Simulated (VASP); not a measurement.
# WS2 in VASP: single point with PBEsol+D4

Aim: the single point of WS2 with PBEsol+D4.

All numbers are computed with VASP 6.6.1; they aren't measurements. Logs are shortened: lines on timing, memory, paths and dates and some standing lists are left out, and cuts for length are marked.

## (1) The cell of the first run

The cell holds a sheet with vacuum, 3 atoms: a = 3.131 Å, b = 3.131 Å, c = 30.080 Å, α = 90.00°, β = 90.00°, γ = 120.00°.

## (2) Single point, PBEsol+D4

The input, INCAR:

```
SYSTEM = WS2
PREC = Accurate
ENCUT = 400
EDIFF = 1E-6
ISMEAR = 0
SIGMA = 0.03
LREAL = .False.
LASPH = .True.
NELM = 120
ALGO = Normal
ISIF = 2
LWAVE = .False.
LCHARG = .True.
LDIPOL = .True.
IDIPOL = 3
DIPOL = 0.5 0.5 0.285
GGA = PS
IVDW = 13
LELF = .True.
LVHAR = .True.
LVACPOTAV = .True.
NBANDS = 20
GGA_COMPAT = .False.
NELMDL = -8
```

The input, KPOINTS:

```
Automatic mesh
0
Gamma
  12 12 1
  0 0 0
```

The input, POSCAR:

```
WS2
1.0
    3.1307379808      0.0000000000      0.0000000000
   -1.5653689904      2.7112986239      0.0000000000
    0.0000000000      0.0000000000     30.0800000023
S W
2 1
Direct
    0.6666666667      0.3333333333      0.2326980160
    0.6666666667      0.3333333333      0.3371158138
    0.3333333333      0.6666666667      0.2849069149
```

Potentials or basis: VASP PAW PBE potentials, release 64 (S, W_sv).

Command:

```bash
$ cat potpaw_PBE.64/S/POTCAR potpaw_PBE.64/W_sv/POTCAR > POTCAR
$ mpirun -np 1 vasp_std > vasp.out
```

OUTCAR:

```text
SYSTEM = WS2
   PREC = Accurate
   ENCUT = 400
   EDIFF = 1E-6
   ISMEAR = 0
   LREAL = .False.
   LASPH = .True.
   NELM = 120
   ISIF = 2
   GGA = PS
   IVDW = 13
   NELMDL = -8

 ion  position               nearest neighbor table
   1  0.667  0.333  0.233-   3 2.39   3 2.39   3 2.39
   2  0.667  0.333  0.337-   3 2.39   3 2.39   3 2.39
   3  0.333  0.667  0.285-   1 2.39   2 2.39   1 2.39   2 2.39   1 2.39   2 2.39

  LATTYP: Found a hexagonal cell.
 ALAT       =     3.1307379808
 C/A-ratio  =     9.6079583110

  Lattice vectors:

 A1 = (   3.1307379808,   0.0000000000,   0.0000000000)
 A2 = (  -1.5653689904,   2.7112986239,   0.0000000000)
 A3 = (   0.0000000000,   0.0000000000,  30.0800000023)

Analysis of symmetry for initial positions (statically):
=====================================================================
 Subroutine PRICEL returns:
 Original cell was already a primitive cell.

 Routine SETGRP: Setting up the symmetry group for a
 hexagonal supercell.

 Subroutine GETGRP returns: Found 12 space group operations
 (whereof  6 operations were pure point group operations)
 out of a pool of 24 trial point group operations.

The static configuration has the point symmetry C_3v.
 The point group associated with its full space group is D_3h.

Analysis of symmetry for dynamics (positions and initial velocities):
=====================================================================
 Subroutine PRICEL returns:
 Original cell was already a primitive cell.

 Routine SETGRP: Setting up the symmetry group for a
 hexagonal supercell.

 Subroutine GETGRP returns: Found 12 space group operations
 (whereof  6 operations were pure point group operations)
 out of a pool of 24 trial point group operations.

The dynamic configuration has the point symmetry C_3v.
 The point group associated with its full space group is D_3h.

 Subroutine INISYM returns: Found 12 space group operations
 (whereof  6 operations are pure point group operations),
 and found     1 'primitive' translations

----------------------------------------------------------------------------------------

                                     Primitive cell

  volume of cell :     255.3300

  direct lattice vectors                    reciprocal lattice vectors
     3.130737981  0.000000000  0.000000000     0.319413508  0.184413475  0.000000000
    -1.565368990  2.711298624  0.000000000     0.000000000  0.368826949  0.000000000
     0.000000000  0.000000000 30.080000002     0.000000000  0.000000000  0.033244681

  length of vectors
     3.130737981  3.130737981 30.080000002     0.368826949  0.368826949  0.033244681

  position of ions in fractional coordinates (direct lattice)
     0.666666667  0.333333333  0.232698016
     0.666666667  0.333333333  0.337115814
     0.333333333  0.666666667  0.284906915

  ion indices of the primitive-cell ions
   primitive index   ion index
                 1           1
                 2           2
                 3           3

----------------------------------------------------------------------------------------

 KPOINTS: Automatic mesh

Automatic generation of k-mesh.
 Grid dimensions read from file:
 generate k-points for:   12   12    1

 Generating k-lattice:

  Cartesian coordinates                     Fractional coordinates (reciprocal lattice)
     0.026617792  0.015367790  0.000000000     0.083333333  0.000000000  0.000000000
     0.000000000  0.030735579  0.000000000     0.000000000  0.083333333  0.000000000
     0.000000000  0.000000000  0.033244681     0.000000000  0.000000000  1.000000000

  Length of vectors
     0.030735579  0.030735579  0.033244681

  Shift w.r.t. Gamma in fractional coordinates (k-lattice)
     0.000000000  0.000000000  0.000000000

 Subroutine IBZKPT returns following result:
 ===========================================

 Found     19 irreducible k-points:

 Following reciprocal coordinates:
            Coordinates               Weight
  0.000000  0.000000  0.000000      1.000000
  0.083333  0.000000  0.000000      6.000000
  0.166667 -0.000000  0.000000      6.000000
  0.250000  0.000000  0.000000      6.000000
  0.333333  0.000000  0.000000      6.000000
  0.416667  0.000000  0.000000      6.000000
[... 11 lines left out ...]
  0.333333  0.250000  0.000000     12.000000
  0.333333  0.333333  0.000000      2.000000
   k-points           NKPTS =     19   k-points in BZ     NKDIM =     19   number of bands    NBANDS=     20
   number of dos      NEDOS =    301   number of ions     NIONS =      3
   total plane-waves  NPLWV =  78400
   dimension x,y,z NGX =    20 NGY =   20 NGZ =  196
   dimension x,y,z NGXF=    40 NGYF=   40 NGZF=  392
   ions per type =               2   1
   NGX,Y,Z   is equivalent  to a cutoff of  10.62, 10.62, 10.83 a.u.
   NGXF,Y,Z  is equivalent  to a cutoff of  21.24, 21.24, 21.67 a.u.
 SYSTEM =  WS2
   PREC   = accura    normal or accurate (medium, high low for compatibility)
   ISTART =      0    job   : 0-new  1-cont  2-samecut
   ICHARG =      2    charge: 1-file 2-atom 10-const
   ISPIN  =      1    spin polarized calculation?
   LNONCOLLINEAR =      F non collinear calculations
   LSORBIT =      F    spin-orbit coupling
   LASPH  =      T    aspherical Exc in radial PAW
   ENCUT  =  400.0 eV  29.40 Ry    5.42 a.u.   5.11  5.11 49.05*2*pi/ulx,y,z
   NELM   =    120;   NELMIN=  2; NELMDL= -8     # of ELM steps
   EDIFF  = 0.1E-05   stopping-criterion for ELM
   LREAL  =      F    real-space projection
[... 7 lines left out ...]
   TEBEG  =    0.0;   TEEND  =   0.0 temperature during run
   PSTRESS=    0.0 pullay stress
   NELECT =      26.0000    total number of electrons
   NUPDOWN=      -1.0000    fix difference up-down
   EMIN   =  10.00;   EMAX   =-10.00  energy-range for DOS
   EFERMI =   0.00;   METHOD = LEGACY
   ISMEAR =     0;   SIGMA  =   0.03  broadening in eV -4-tet -1-fermi 0-gaus
   EFERMI_NEDOS =   21; number of points for ismear=-14 and -15
   IALGO  =     38    algorithm
   IMIX   =      4    mixing-type and parameters
     AMIX     =   0.40;   BMIX     =  1.00
     AMIX_MAG =   1.60;   BMIX_MAG =  1.00
  volume/ion in A,a.u.               =      85.11       574.35
  Fermi-wavevector in a.u.,A,eV,Ry     =   0.764479  1.444655  7.951618  0.584427
  Thomas-Fermi vector in A             =   1.864389
   LORBIT       =      0    0 simple, 1 ext, 2 COOP (PROOUT), +10 PAW based schemes
   GGA     = PS    functional components
   LHFCALC =     F    Hartree Fock is set to
   AEXX    =    0.0000 exact exchange contribution
   IVDW    =    13    specifies the selected vdW correction
   LEPSILON=     F    determine dielectric tensor
   LRPA    =     F    only Hartree local field effects (RPA)
 non-spin polarized calculation
 Gauss-broadening in eV      SIGMA  =   0.03
  energy-cutoff  :      400.00
  volume of cell :      255.33
 maximum number of plane-waves:      4669
   NGX = 11   NGY = 11   NGZ = 99

 dipolmoment           0.000000      0.000000     -0.000027 electrons x Angstroem

 number of electron      26.0000004 magnetization

 dipolmoment           0.000000      0.000000      0.000005 electrons x Angstroem

 Free energy of the ion-electron system (eV)
  ---------------------------------------------------
  ext. energy  EPLUGINS =         0.00000000
  ---------------------------------------------------
  free energy    TOTEN  =       -25.24462701 eV

  energy without entropy =      -25.24462701  energy(sigma->0) =      -25.24462701

 E-fermi :  -2.9115     XC(G=0):  -2.6307

 val. band max:       -3.0970739993   @ k =   0.3333   0.3333   0.0000
 cond. band min:      -1.0950800792   @ k =   0.1667   0.1667   0.0000
 fundamental gap:      2.0019939201
 Fermi energy:        -2.9114846981

 k-point     1 :       0.0000    0.0000    0.0000
  band No.  band energies     occupation
      1     -76.9842      2.00000
      2     -41.2751      2.00000
      3     -41.0624      2.00000
      4     -41.0624      2.00000
      5     -18.0436      2.00000
      6     -16.3487      2.00000
[... 12 lines left out ...]
     19       2.2890      0.00000
     20       2.5665      0.00000

 k-point     2 :       0.0833    0.0000    0.0000
  band No.  band energies     occupation
      1     -76.9827      2.00000
      2     -41.2701      2.00000
      3     -41.0899      2.00000
      4     -41.0687      2.00000
      5     -17.9202      2.00000
      6     -16.3027      2.00000
[... 12 lines left out ...]
     19       2.4319      0.00000
     20       2.7778      0.00000

 k-point     3 :       0.1667   -0.0000    0.0000
  band No.  band energies     occupation
      1     -76.9788      2.00000
      2     -41.2565      2.00000
      3     -41.1645      2.00000
      4     -41.0860      2.00000
      5     -17.5681      2.00000
      6     -16.1719      2.00000
[... 12 lines left out ...]
     19       2.8480      0.00000
     20       3.2213      0.00000

 k-point     4 :       0.2500    0.0000    0.0000
  band No.  band energies     occupation
      1     -76.9734      2.00000
      2     -41.2649      2.00000
      3     -41.2378      2.00000
      4     -41.1096      2.00000
      5     -17.0430      2.00000
      6     -15.9789      2.00000
[... 12 lines left out ...]
     19       3.4915      0.00000
     20       3.9099      0.00000

 k-point     5 :       0.3333    0.0000    0.0000
  band No.  band energies     occupation
      1     -76.9681      2.00000
      2     -41.3637      2.00000
      3     -41.2190      2.00000
      4     -41.1330      2.00000
      5     -16.4437      2.00000
      6     -15.7653      2.00000
[... 12 lines left out ...]
     19       4.1543      0.00000
     20       4.3605      0.00000
[... 238 lines left out ...]
      6     -15.4361      2.00000
[... 12 lines left out ...]
     19       5.6333      0.00000
     20       6.2034      0.00000

 k-point    17 :       0.2500    0.2500    0.0000
  band No.  band energies     occupation
      1     -76.9627      2.00000
      2     -41.3876      2.00000
      3     -41.2325      2.00000
      4     -41.2002      2.00000
      5     -15.7559      2.00000
      6     -15.4944      2.00000
[... 12 lines left out ...]
     19       5.0350      0.00000
     20       5.4690      0.00000

 k-point    18 :       0.3333    0.2500    0.0000
  band No.  band energies     occupation
      1     -76.9608      2.00000
      2     -41.3922      2.00000
      3     -41.2727      2.00000
      4     -41.1933      2.00000
      5     -15.4686      2.00000
      6     -15.3815      2.00000
[... 12 lines left out ...]
     19       4.7645      0.00000
     20       6.1023      0.00000

 k-point    19 :       0.3333    0.3333    0.0000
  band No.  band energies     occupation
      1     -76.9600      2.00000
      2     -41.3603      2.00000
      3     -41.3214      2.00000
      4     -41.1908      2.00000
      5     -15.3638      2.00000
      6     -15.3331      2.00000
[... 12 lines left out ...]
     19       4.1461      0.00000
     20       6.2826      0.00000

------------------------ aborting loop because EDIFF is reached ----------------------------------------

  DFT-D4 for vdW energy calculation

  Edisp (eV):   -0.52481

  FORCE on cell =-STRESS in cart. coord.  units (eV):
  Direction    XX          YY          ZZ          XY          YZ          ZX
  --------------------------------------------------------------------------------------
  -------------------------------------------------------------------------------------
  Total       0.03401     0.03401     0.03554     0.00000    -0.00000     0.00000
  in kB       0.21343     0.21343     0.22299     0.00000    -0.00000     0.00000
  external pressure =        0.22 kB  Pullay stress =        0.00 kB

 VOLUME and BASIS-vectors are now :
 -----------------------------------------------------------------------------
  energy-cutoff  :      400.00
  volume of cell :      255.33
      direct lattice vectors                 reciprocal lattice vectors
     3.130737981  0.000000000  0.000000000     0.319413508  0.184413475  0.000000000
    -1.565368990  2.711298624  0.000000000     0.000000000  0.368826949  0.000000000
     0.000000000  0.000000000 30.080000002     0.000000000  0.000000000  0.033244681

 POSITION                                       TOTAL-FORCE (eV/Angst)
 -----------------------------------------------------------------------------------
      1.56537      0.90377      6.99956        -0.000000      0.000000     -0.016779
      1.56537      0.90377     10.14044        -0.000000      0.000000      0.016779
     -0.00000      1.80753      8.57000         0.000000      0.000000      0.000000
 -----------------------------------------------------------------------------------
    total drift:                                0.000001     -0.000000      0.000237

  FREE ENERGIE OF THE ION-ELECTRON SYSTEM (eV)
  ---------------------------------------------------
  free  energy   TOTEN  =       -25.7694355818 eV

  energy  without entropy=      -25.7694355818  energy(sigma->0) =      -25.76943558

 vacuum level on the upper side and lower side of the slab         2.590         2.590
```

It took 2.5 min on 1 thread of Intel Xeon (Emerald Rapids), shared host; peak memory 0.27 GiB.

What came out:

| Item | Value |
| --- | --- |
| Free energy | -25.7694 eV |
| Largest force | 0.017 eV/Å |
| Band gap on the k mesh | 2.00 eV (least direct gap 2.01 eV) |
| Dispersion energy per atom | -0.175 eV |

Forces in eV/Å, atoms in the order of the input:
```
S    0.000  0.000 -0.017
S    0.000  0.000  0.017
W    0.000  0.000  0.000
```

Levels at points of the mesh, in eV from the valence-band top:
| k point | band 9 | band 10 | band 11 | band 12 | band 13 | band 14 | band 15 | band 16 | band 17 | band 18 |
| --- | --- | --- | --- | --- | --- | --- | --- | --- | --- | --- |
| (0.00, 0.00, 0.00) | -2.83 | -2.25 | -1.54 | -1.54 | -0.19 | 3.03 | 3.03 | 3.19 | 3.19 | 5.14 |
| (0.50, 0.00, 0.00) | -4.56 | -3.44 | -2.24 | -1.15 | -0.98 | 3.08 | 3.47 | 4.10 | 4.89 | 5.22 |

Caveat: the PAW data sets were made with another functional, which shifts forces and pressure a little; spin-orbit coupling is left out, which moves the levels of the heavy elements.
